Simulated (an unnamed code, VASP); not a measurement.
One calculation of Se, two programs

File INCAR:

```
SYSTEM = Se
PREC = Accurate
ENCUT = 500
EDIFF = 1E-7
ISMEAR = 0
SIGMA = 0.1
LREAL = .FALSE.
LASPH = .TRUE.
NELM = 120
ALGO = Normal
ISIF = 3
LWAVE = .FALSE.
LCHARG = .FALSE.
GGA = PE
IBRION = 2
NSW = 100
EDIFFG = -0.01
GGA_COMPAT = .FALSE.
NELMIN = 4
```

KPOINTS

```
Automatic mesh
0
G
  6 6 10
  0 0 0
```

Contents of POSCAR:

```
Se
1.0
    7.0783631942      0.0000000000      0.0000000000
   -3.5391815971      6.1300423434      0.0000000000
    0.0000000000      0.0000000000      3.5282025674
Se
6
Direct
    0.0000000000      0.0000000000      0.0000000000
    0.5000000000      0.0000000000      0.5000000000
    0.5000000000      0.5000000000      0.5000000000
    0.0000000000      0.5000000000      0.5000000000
    0.3333333333      0.6666666667      0.0000000000
    0.6666666667      0.3333333333      0.0000000000
```

Input for the unnamed code:

```yaml
crystal:
  lattice:
    - [7.0783631942, 0.0, 0.0]
    - [-3.5391815971, 6.1300423434, 0.0]
    - [0.0, 0.0, 3.5282025674]
  atoms:
    - { symbol: Se, position: [0.0, 0.0, 0.0] }
    - { symbol: Se, position: [0.5, 0.0, 0.5] }
    - { symbol: Se, position: [0.5, 0.5, 0.5] }
    - { symbol: Se, position: [0.0, 0.5, 0.5] }
    - { symbol: Se, position: [0.3333333333, 0.6666666667, 0.0] }
    - { symbol: Se, position: [0.6666666667, 0.3333333333, 0.0] }
basis:
  ecutwfc: 420
kpoints:
  mp_grid: { grid: [6, 6, 10] }
hamiltonian:
  xc: pbe
scf:
  occupations: { method: gaussian, width: 0.1 }
output:
  forces: true
  stress: true
  eigenvalues: true
  write_density: true
  write_potential: true
  elf: true
  volumetric_format: npy
relax:
  adjacent_minimum: "off"
  f_tol: 0.01
  max_steps: 80
  cell: { stress_tol: 0.05 }
```

Alike in both runs: task relaxation of cell and atoms; functional PBE; k mesh 6 × 6 × 10; occupations gaussian, width 0.1 eV; no spin polarisation.

```csv
,VASP,unnamed code
version,VASP 6.6.1,unnamed code
potentials or method,"VASP PAW PBE potentials, release 64 (Se), cutoff 500 eV","scalar-relativistic, plane waves, PAW"
valence electrons in the cell,36,96
```

```tsv
	VASP	unnamed code	unnamed code less VASP
gap on the k mesh at the Fermi level, each at its own relaxed structure (eV)	none	none	-
relaxed volume (Å³/atom)	25.55	25.52	-0.032
relaxed cell length with the largest relative difference (Å)	7.082	7.078	-0.0035
```

A gap of «none» marks a metal or a gap that the smearing closes. VASP's potentials hold 36 valence electrons a cell and the unnamed code's 96, so a difference there can come from the potentials and not from the codes.

How long it took:

- unnamed code: 98 s of wall time on 1 thread of an Arm Neoverse N1, started by `dft run input.yaml --threads 1 --pin off --max-ram 2560MiB --backend cpu --events-out ev --progress --plain --runs-dir out`.

Each time is that of a single run on a host shared with other jobs, which can slow it. The unnamed code's time covers its whole relaxation, of 2 steps. The unnamed code was a development build.
